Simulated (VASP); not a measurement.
# RuBr2 (Fm-3m) in VASP: single point with r2SCAN

Aim: the single point of RuBr2 with r2SCAN.

Everything below comes from runs of VASP 6.6.1. Logs are shortened: lines on timing, memory, paths and dates and some standing lists are left out, and cuts for length are marked.

**1. The cell of the first run**

It takes space group Fm-3m (No. 225, cubic). Conventional cell: a = 6.508 Å, b = 6.508 Å, c = 6.508 Å, α = 90.00°, β = 90.00°, γ = 90.00°. Br (site symmetry -43m) has 4 Ru at 2.82 Å and 6 Br at 3.25 Å within 3.7 Å. Ru (site symmetry m-3m) has 8 Br at 2.82 Å within 3.7 Å.

**2. Single point, r2SCAN**

Input file POSCAR:

```
RuBr2
1.0
    0.0000000000      3.2540503300      3.2540503300
    3.2540503300      0.0000000000      3.2540503300
    3.2540503300      3.2540503300      0.0000000000
Br Ru
2 1
Direct
    0.2500000000      0.2500000000      0.2500000000
    0.7500000000      0.7500000000      0.7500000000
    0.0000000000      0.0000000000      0.0000000000
```

Input file INCAR.step1:

```
SYSTEM = RuBr2
PREC = Accurate ; ENCUT = 550
ISMEAR = 1 ; SIGMA = 0.1
LREAL = .False. ; LASPH = .True.
NELM = 120 ; NBANDS = 21
GGA = PE ; ALGO = Normal
EDIFF = 1E-5 ; LWAVE = .True.
LCHARG = .False. ; GGA_COMPAT = .False.
```

Input file INCAR.step2:

```
SYSTEM = RuBr2
PREC = Accurate ; ENCUT = 550
EDIFF = 1E-6 ; ISMEAR = 1
SIGMA = 0.1 ; LREAL = .False.
LASPH = .True. ; NELM = 120
ALGO = Normal ; ISIF = 2
LWAVE = .False. ; LCHARG = .False.
METAGGA = R2SCAN ; LMIXTAU = .True.
NBANDS = 21 ; ISTART = 1
GGA_COMPAT = .False.
```

Input file KPOINTS:

```
Automatic mesh
0
Gamma
  5 5 5
  0 0 0
```

Potentials or basis: VASP PAW PBE potentials, release 64 (Br, Ru_pv).

The run is started by

```sh
> cat potpaw_PBE.64/Br/POTCAR potpaw_PBE.64/Ru_pv/POTCAR > POTCAR
> cp INCAR.step1 INCAR
> mpirun -np 1 vasp_std > vasp.out
> cp INCAR.step2 INCAR
> mpirun -np 1 vasp_std > vasp.out
```

OUTCAR:

```text
SYSTEM = RuBr2
   PREC = Accurate
   ENCUT = 550
   EDIFF = 1E-6
   ISMEAR = 1
   LREAL = .False.
   LASPH = .True.
   NELM = 120
   ISIF = 2
   METAGGA = R2SCAN
   ISTART = 1

 ion  position               nearest neighbor table
   1  0.250  0.250  0.250-   3 2.82   3 2.82   3 2.82   3 2.82
   2  0.750  0.750  0.750-   3 2.82   3 2.82   3 2.82   3 2.82
   3  0.000  0.000  0.000-   2 2.82   2 2.82   2 2.82   1 2.82   2 2.82   1 2.82   1 2.82   1 2.82

  LATTYP: Found a face centered cubic cell.
 ALAT       =     6.5081006600

  Lattice vectors:

 A1 = (   0.0000000000,   3.2540503300,   3.2540503300)
 A2 = (   3.2540503300,   0.0000000000,   3.2540503300)
 A3 = (   3.2540503300,   3.2540503300,   0.0000000000)

Analysis of symmetry for initial positions (statically):
=====================================================================
 Subroutine PRICEL returns:
 Original cell was already a primitive cell.

 Routine SETGRP: Setting up the symmetry group for a
 face centered cubic supercell.

 Subroutine GETGRP returns: Found 48 space group operations
 (whereof 48 operations were pure point group operations)
 out of a pool of 48 trial point group operations.

The static configuration has the point symmetry O_h .

Analysis of symmetry for dynamics (positions and initial velocities):
=====================================================================
 Subroutine PRICEL returns:
 Original cell was already a primitive cell.

 Routine SETGRP: Setting up the symmetry group for a
 face centered cubic supercell.

 Subroutine GETGRP returns: Found 48 space group operations
 (whereof 48 operations were pure point group operations)
 out of a pool of 48 trial point group operations.

The dynamic configuration has the point symmetry O_h .

 Subroutine INISYM returns: Found 48 space group operations
 (whereof 48 operations are pure point group operations),
 and found     1 'primitive' translations

----------------------------------------------------------------------------------------

                                     Primitive cell

  volume of cell :      68.9133

  direct lattice vectors                    reciprocal lattice vectors
     0.000000000  3.254050330  3.254050330    -0.153654661  0.153654661  0.153654661
     3.254050330  0.000000000  3.254050330     0.153654661 -0.153654661  0.153654661
     3.254050330  3.254050330  0.000000000     0.153654661  0.153654661 -0.153654661

  length of vectors
     4.601922109  4.601922109  4.601922109     0.266137679  0.266137679  0.266137679

  position of ions in fractional coordinates (direct lattice)
     0.250000000  0.250000000  0.250000000
     0.750000000  0.750000000  0.750000000
     0.000000000  0.000000000  0.000000000

  ion indices of the primitive-cell ions
   primitive index   ion index
                 1           1
                 2           2
                 3           3

----------------------------------------------------------------------------------------

 KPOINTS: Automatic mesh

Automatic generation of k-mesh.
 Grid dimensions read from file:
 generate k-points for:    5    5    5

 Generating k-lattice:

  Cartesian coordinates                     Fractional coordinates (reciprocal lattice)
    -0.030730932  0.030730932  0.030730932     0.200000000  0.000000000  0.000000000
     0.030730932 -0.030730932  0.030730932     0.000000000  0.200000000  0.000000000
     0.030730932  0.030730932 -0.030730932     0.000000000  0.000000000  0.200000000

  Length of vectors
     0.053227536  0.053227536  0.053227536

  Shift w.r.t. Gamma in fractional coordinates (k-lattice)
     0.000000000  0.000000000  0.000000000

 Subroutine IBZKPT returns following result:
 ===========================================

 Found     10 irreducible k-points:

 Following reciprocal coordinates:
            Coordinates               Weight
  0.000000  0.000000  0.000000      1.000000
  0.200000  0.000000  0.000000      8.000000
  0.400000  0.000000  0.000000      8.000000
  0.200000  0.200000  0.000000      6.000000
  0.400000  0.200000  0.000000     24.000000
 -0.400000  0.200000  0.000000     24.000000
 -0.200000  0.200000  0.000000     12.000000
  0.400000  0.400000  0.000000      6.000000
 -0.400000  0.400000  0.000000     12.000000
 -0.400000  0.400000  0.200000     24.000000
   k-points           NKPTS =     10   k-points in BZ     NKDIM =     10   number of bands    NBANDS=     21
   number of dos      NEDOS =    301   number of ions     NIONS =      3
   total plane-waves  NPLWV =  46656
   dimension x,y,z NGX =    36 NGY =   36 NGZ =   36
   dimension x,y,z NGXF=    72 NGYF=   72 NGZF=   72
   ions per type =               2   1
   NGX,Y,Z   is equivalent  to a cutoff of  13.01, 13.01, 13.01 a.u.
   NGXF,Y,Z  is equivalent  to a cutoff of  26.01, 26.01, 26.01 a.u.
 SYSTEM =  RuBr2
   PREC   = accura    normal or accurate (medium, high low for compatibility)
   ISTART =      1    job   : 0-new  1-cont  2-samecut
   ICHARG =      0    charge: 1-file 2-atom 10-const
   ISPIN  =      1    spin polarized calculation?
   LNONCOLLINEAR =      F non collinear calculations
   LSORBIT =      F    spin-orbit coupling
   LASPH  =      T    aspherical Exc in radial PAW
   ENCUT  =  550.0 eV  40.42 Ry    6.36 a.u.   8.80  8.80  8.80*2*pi/ulx,y,z
   NELM   =    120;   NELMIN=  2; NELMDL=  0     # of ELM steps
   EDIFF  = 0.1E-05   stopping-criterion for ELM
   LREAL  =      F    real-space projection
   EDIFFG = 0.1E-04   stopping-criterion for IOM
   NSW    =      0    number of steps for IOM
   IBRION =     -1    ionic relax: 0-MD 1-quasi-New 2-CG
   NFREE  =      0    steps in history (QN), initial steepest desc. (CG)
   ISIF   =      2    stress and relaxation
   ISYM   =      2    0-nonsym 1-usesym 2-fastsym
   POTIM  = 0.5000    time-step for ionic-motion
   TEBEG  =    0.0;   TEEND  =   0.0 temperature during run
   PSTRESS=    0.0 pullay stress
   NELECT =      28.0000    total number of electrons
   NUPDOWN=      -1.0000    fix difference up-down
   EMIN   =  10.00;   EMAX   =-10.00  energy-range for DOS
   EFERMI =   0.00;   METHOD = LEGACY
   ISMEAR =     1;   SIGMA  =   0.10  broadening in eV -4-tet -1-fermi 0-gaus
   EFERMI_NEDOS =   21; number of points for ismear=-14 and -15
   IALGO  =     38    algorithm
   IMIX   =      4    mixing-type and parameters
     AMIX     =   0.40;   BMIX     =  1.00
     AMIX_MAG =   1.60;   BMIX_MAG =  1.00
  volume/ion in A,a.u.               =      22.97       155.02
  Fermi-wavevector in a.u.,A,eV,Ry     =   1.212532  2.291353 20.003749  1.470234
  Thomas-Fermi vector in A             =   2.348013
   LORBIT       =      0    0 simple, 1 ext, 2 COOP (PROOUT), +10 PAW based schemes
   METAGGA = R2SCAN    functional components
   LHFCALC =     F    Hartree Fock is set to
   AEXX    =    0.0000 exact exchange contribution
   IVDW    =     0    specifies the selected vdW correction
   LEPSILON=     F    determine dielectric tensor
   LRPA    =     F    only Hartree local field effects (RPA)
 non-spin polarized calculation
 Methfessel and Paxton  Order N= 1 SIGMA  =   0.10
  energy-cutoff  :      550.00
  volume of cell :       68.91
 maximum number of plane-waves:      2038
   NGX = 17   NGY = 17   NGZ = 17

 number of electron      28.0000004 magnetization

 Free energy of the ion-electron system (eV)
  ---------------------------------------------------
  ext. energy  EPLUGINS =         0.00000000
  ---------------------------------------------------
  free energy    TOTEN  =       -50.61657178 eV

  energy without entropy =      -50.62172926  energy(sigma->0) =      -50.61829094

 E-fermi :   4.9030     XC(G=0): -10.5874

 val. band max:        4.8434731369   @ k =   0.4000   0.4000   0.0000
 cond. band min:       4.9549648970   @ k =  -0.2000   0.2000   0.0000
 fundamental gap:      0.1114917601
 Fermi energy:         4.9029528121

 k-point     1 :       0.0000    0.0000    0.0000
  band No.  band energies     occupation
      1     -38.7956      2.00000
      2     -38.7956      2.00000
      3     -38.7956      2.00000
      4     -12.7663      2.00000
      5     -10.6652      2.00000
      6      -1.0771      2.00000
[... 13 lines left out ...]
     20       9.7170      0.00000
     21      13.5446      0.00000

 k-point     2 :       0.2000    0.0000    0.0000
  band No.  band energies     occupation
      1     -38.7966      2.00000
      2     -38.7958      2.00000
      3     -38.7958      2.00000
      4     -12.5670      2.00000
      5     -10.8968      2.00000
      6      -0.8780      2.00000
[... 13 lines left out ...]
     20      10.5726      0.00000
     21      14.0971      0.00000

 k-point     3 :       0.4000    0.0000    0.0000
  band No.  band energies     occupation
      1     -38.7981      2.00000
      2     -38.7960      2.00000
      3     -38.7960      2.00000
      4     -12.0612      2.00000
      5     -11.4331      2.00000
      6      -0.4105      2.00000
[... 13 lines left out ...]
     20      12.4779      0.00000
     21      15.1004      0.00000

 k-point     4 :       0.2000    0.2000    0.0000
  band No.  band energies     occupation
      1     -38.7966      2.00000
      2     -38.7960      2.00000
      3     -38.7960      2.00000
      4     -12.5122      2.00000
      5     -10.9405      2.00000
      6      -1.0425      2.00000
[... 13 lines left out ...]
     20      11.5191      0.00000
     21      13.3948      0.00000

 k-point     5 :       0.4000    0.2000    0.0000
  band No.  band energies     occupation
      1     -38.7977      2.00000
      2     -38.7963      2.00000
      3     -38.7962      2.00000
      4     -12.1494      2.00000
      5     -11.2939      2.00000
      6      -0.9643      2.00000
[... 13 lines left out ...]
     20      13.3172      0.00000
     21      14.0230      0.00000

 k-point     6 :      -0.4000    0.2000    0.0000
  band No.  band energies     occupation
      1     -38.7980      2.00000
      2     -38.7968      2.00000
      3     -38.7962      2.00000
      4     -11.7972      2.00000
      5     -11.6468      2.00000
      6      -1.3369      2.00000
[... 13 lines left out ...]
     20      13.3882      0.00000
     21      14.1031      0.00000

 k-point     7 :      -0.2000    0.2000    0.0000
  band No.  band energies     occupation
      1     -38.7973      2.00000
      2     -38.7964      2.00000
      3     -38.7959      2.00000
      4     -12.2794      2.00000
      5     -11.1882      2.00000
      6      -1.1928      2.00000
[... 13 lines left out ...]
     20      12.6651      0.00000
     21      14.0425      0.00000

 k-point     8 :       0.4000    0.4000    0.0000
  band No.  band energies     occupation
      1     -38.7982      2.00000
      2     -38.7965      2.00000
      3     -38.7965      2.00000
      4     -12.0388      2.00000
      5     -11.3277      2.00000
      6      -1.9791      2.00000
[... 13 lines left out ...]
     20      14.2864      0.00000
     21      15.0285      0.00000

 k-point     9 :      -0.4000    0.4000    0.0000
  band No.  band energies     occupation
      1     -38.7981      2.00000
      2     -38.7970      2.00000
      3     -38.7965      2.00000
      4     -11.8505      2.00000
      5     -11.5110      2.00000
      6      -2.1012      2.00000
[... 13 lines left out ...]
     20      13.9435      0.00000
     21      14.2630      0.00000

 k-point    10 :      -0.4000    0.4000    0.2000
  band No.  band energies     occupation
      1     -38.7978      2.00000
      2     -38.7971      2.00000
      3     -38.7964      2.00000
      4     -11.8504      2.00000
      5     -11.5412      2.00000
      6      -1.6710      2.00000
[... 13 lines left out ...]
     20      13.8666      0.00000
     21      14.6307      0.00000

------------------------ aborting loop because EDIFF is reached ----------------------------------------

  FORCE on cell =-STRESS in cart. coord.  units (eV):
  Direction    XX          YY          ZZ          XY          YZ          ZX
  --------------------------------------------------------------------------------------
  -------------------------------------------------------------------------------------
  Total       -1.8905155     -1.8905155     -1.8905155      0.0000000     -0.0000000      0.0000000
  in kB      -43.9529508    -43.9529508    -43.9529508      0.0000000     -0.0000000      0.0000000
  external PRESSURE =     -43.9529508 kB  Pullay stress =       0.0000000 kB

 VOLUME and BASIS-vectors are now :
 -----------------------------------------------------------------------------
  energy-cutoff  :      550.00
  volume of cell :       68.91
      direct lattice vectors                 reciprocal lattice vectors
     0.000000000  3.254050330  3.254050330    -0.153654661  0.153654661  0.153654661
     3.254050330  0.000000000  3.254050330     0.153654661 -0.153654661  0.153654661
     3.254050330  3.254050330  0.000000000     0.153654661  0.153654661 -0.153654661

 POSITION                                       TOTAL-FORCE (eV/Angst)
 -----------------------------------------------------------------------------------
      1.62703      1.62703      1.62703         0.000000      0.000000      0.000000
      4.88108      4.88108      4.88108        -0.000000     -0.000000     -0.000000
      0.00000      0.00000      0.00000        -0.000000     -0.000000      0.000000
 -----------------------------------------------------------------------------------
    total drift:                               -0.000000      0.000000      0.000000

  FREE ENERGIE OF THE ION-ELECTRON SYSTEM (eV)
  ---------------------------------------------------
  free  energy   TOTEN  =       -50.6165717809 eV

  energy  without entropy=      -50.6217292574  energy(sigma->0) =      -50.61829094
```

It took 2.3 min on 1 thread of Intel Xeon 8259CL, shared host; peak memory 0.22 GiB.

Results:

| Property | Result |
| --- | --- |
| Free energy | -50.6166 eV |
| Pressure | -4.4 GPa |
| Band gap on the k mesh | zero (bands 14 and 15 overlap by 1.08 eV) |

Levels at points of the mesh, in eV from the Fermi level:
| k point | band 10 | band 11 | band 12 | band 13 | band 14 | band 15 | band 16 | band 17 | band 18 | band 19 |
| --- | --- | --- | --- | --- | --- | --- | --- | --- | --- | --- |
| (0.00, 0.00, 0.00) | -2.59 | -2.59 | -1.53 | -1.53 | 0.94 | 0.94 | 0.94 | 2.81 | 4.81 | 4.81 |

Caveat: the cell stands under tension; the PAW data sets were made with another functional, which shifts forces and pressure a little.

The gap in the log of VASP goes by the Fermi energy; the results here count the filled bands.